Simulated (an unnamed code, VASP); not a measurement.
**Two plane-wave programs on AlN**

File INCAR:

```
SYSTEM = AlN
PREC     = Accurate       ! precision mode
ENCUT    = 520            ! plane-wave cutoff, eV
EDIFF    = 1E-6           ! SCF threshold, eV
ISMEAR   = 0              ! smearing method
SIGMA    = 0.05           ! smearing width, eV
LREAL    = .FALSE.        ! projectors in reciprocal space
LASPH    = .TRUE.         ! aspherical terms in the spheres
NELM     = 80             ! most SCF steps
ALGO     = Normal         ! electronic algorithm
ISIF     = 2              ! what is computed and relaxed
LWAVE    = .FALSE.        ! write WAVECAR
LCHARG   = .FALSE.        ! write CHGCAR
GGA      = PS             ! functional
NBANDS   = 26             ! bands
```

File KPOINTS:

```
Automatic mesh
0
G
  8 8 8
  0 0 0
```

The input POSCAR:

```
AlN
1.0
   -3.1135599857      0.0000000000      0.0000000000
    0.0000000000      5.3928440876      0.0000000000
    1.5567799928     -2.6964220438     -4.9833504711
Al N
4 4
Direct
    1.0105497277      0.3337814449      0.9984886819
    0.5105497277      0.8337814449      0.9984886819
    0.2379389541      0.9147072369      0.4984886819
    0.7379389541      0.4147072369      0.4984886819
    0.7981561988      0.1441855807      0.6165124308
    0.2981561988      0.6441855807      0.6165124308
    0.0683562320      0.7223268502      0.1165124308
    0.5683562320      0.2223268502      0.1165124308
```

Input for the unnamed code:

```yaml
crystal:
  lattice:
    - [-3.1135599857, 0.0, 0.0]
    - [0.0, 5.3928440876, 0.0]
    - [1.5567799928, -2.6964220438, -4.9833504711]
  atoms:
    - { symbol: Al, position: [1.0105497277, 0.3337814449, 0.9984886819] }
    - { symbol: Al, position: [0.5105497277, 0.8337814449, 0.9984886819] }
    - { symbol: Al, position: [0.2379389541, 0.9147072369, 0.4984886819] }
    - { symbol: Al, position: [0.7379389541, 0.4147072369, 0.4984886819] }
    - { symbol: "N", position: [0.7981561988, 0.1441855807, 0.6165124308] }
    - { symbol: "N", position: [0.2981561988, 0.6441855807, 0.6165124308] }
    - { symbol: "N", position: [0.068356232, 0.7223268502, 0.1165124308] }
    - { symbol: "N", position: [0.568356232, 0.2223268502, 0.1165124308] }
basis:
  ecutwfc: 520.0
kpoints:
  mp_grid: { grid: [8, 8, 8] }
hamiltonian:
  xc: pbesol
  pseudopotentials: { kind: paw, paw: { folder: soft_1 } }
scf:
  occupations: { method: gaussian, width: 0.05 }
output:
  forces: true
  stress: true
  eigenvalues: true
  write_density: true
  write_potential: true
  elf: true
  volumetric_format: npy
```

Change from the starting cell: mode 4 frozen in at -0.035 Å and mode 15 at +0.014 Å (largest displacements).

Alike in both runs: task single point; functional PBEsol; k mesh 8 × 8 × 8; occupations gaussian, width 0.05 eV; no spin polarisation.

|  | VASP | unnamed code |
| --- | --- | --- |
| version | VASP 6.6.1 | unnamed code |
| potentials or method | VASP PAW PBE potentials, release 64 (Al, N) | scalar-relativistic, plane waves, PAW |
| plane-wave cutoff (eV) | 520 | 520 |
| valence electrons in the cell | 32 | 32 |

The unnamed code gave:

```
gap on the k mesh at the Fermi level (eV)                     : 4.08
least direct gap on the mesh (eV)                             : 4.08
pressure (GPa)                                                : 0.0
traceless stress, the component that is largest in VASP (GPa) : 1.66
rms of the force components (eV/Å)                            : 0.192
```

Task: Estimate VASP's values.

Result: gap on the k mesh at the Fermi level (eV): 4.10; least direct gap on the mesh (eV): 4.10; pressure (GPa): 0.0; traceless stress, the component that is largest in VASP (GPa): 1.69; rms of the force components (eV/Å): 0.194.

VASP's potentials were made for PBE, not for PBEsol, and the unnamed code warns of the same on its side. Atom by atom the forces differ by 0.002 eV/Å (rms over components). The functional is the same, so the differences come from potentials, cutoffs and numerics.

Run times:

|  | unnamed code | VASP |
| --- | --- | --- |
| wall time | 21 s | not given |
| run on | 2 threads | 1 core |
| processor | Arm Neoverse V1 | Intel Xeon 8259CL |
| launch command | `dft run input.yaml --threads 2 --pin off --max-ram 4096MiB --backend cpu --events-out ev --progress --plain --runs-dir out` | `mpirun -np 1 vasp_std > vasp.out` |

Each run was timed once on a shared host, so it is rough. A run may also have computed things that aren't shown. The unnamed code was a development build.
